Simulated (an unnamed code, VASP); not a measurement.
# GdO: VASP beside the unnamed code

```xyz
2
Lattice="0.0000 2.7000 2.7000 2.7000 0.0000 2.7000 2.7000 2.7000 0.0000" Properties=species:S:1:pos:R:3 pbc="T T T"
Gd    0.0000    0.0000    0.0000
O     4.0500    4.0500    4.0500
```

Alike in both runs: functional HSE06; k mesh 6 × 6 × 6; occupations fermi-dirac, width 0.05 eV; collinear spin.

```csv
,VASP,unnamed code
version,VASP 6.6.1,unnamed code
potentials or method,"VASP PAW PBE potentials, release 64 (Gd, O)",unnamed-code PAW
plane-wave cutoff (eV),520,420
valence electrons in the cell,24,24
task,single point,band structure
```

VASP gave:

| Quantity | Value |
| --- | --- |
| gap on the k mesh at the Fermi level (eV) | none |
| pressure (GPa) | -2.1 |
| net moment per atom (μB) | 4.00 |
| size of the moment on the site where the two differ most (μB) | 7.07 |

**Question.** Which values does the unnamed code return?

**Answer.** gap on the k mesh at the Fermi level (eV): none; pressure (GPa): -2.2; net moment per atom (μB): 4.00; size of the moment on the site where the two differ most (μB): 7.03.

Site moments also hang on the region over which each program counts them. A gap of «none» marks a metal or a gap that the smearing closes. The functional is the same, so the differences come from potentials, cutoffs and numerics.

Spin-orbit coupling is off throughout. Noted on the unnamed code's run: the magnetic or orbital state may not be the lowest.

Time and hardware:

|  | VASP | unnamed code |
| --- | --- | --- |
| wall time | not given | 128 s |
| run on | 4 cores (one MPI rank each) | 2 threads |
| processor | Intel Xeon 6975P-C (Granite Rapids) | AMD EPYC 7R13 (Zen 3) |
| GPUs | none | 1 NVIDIA H100 GPU |
| launch command | `mpirun -np 4 vasp_std > vasp.out` | not recorded |

Each time is that of a single run on a host shared with other jobs, which can slow it. A time includes anything else that the run computed. The unnamed code was a development build.
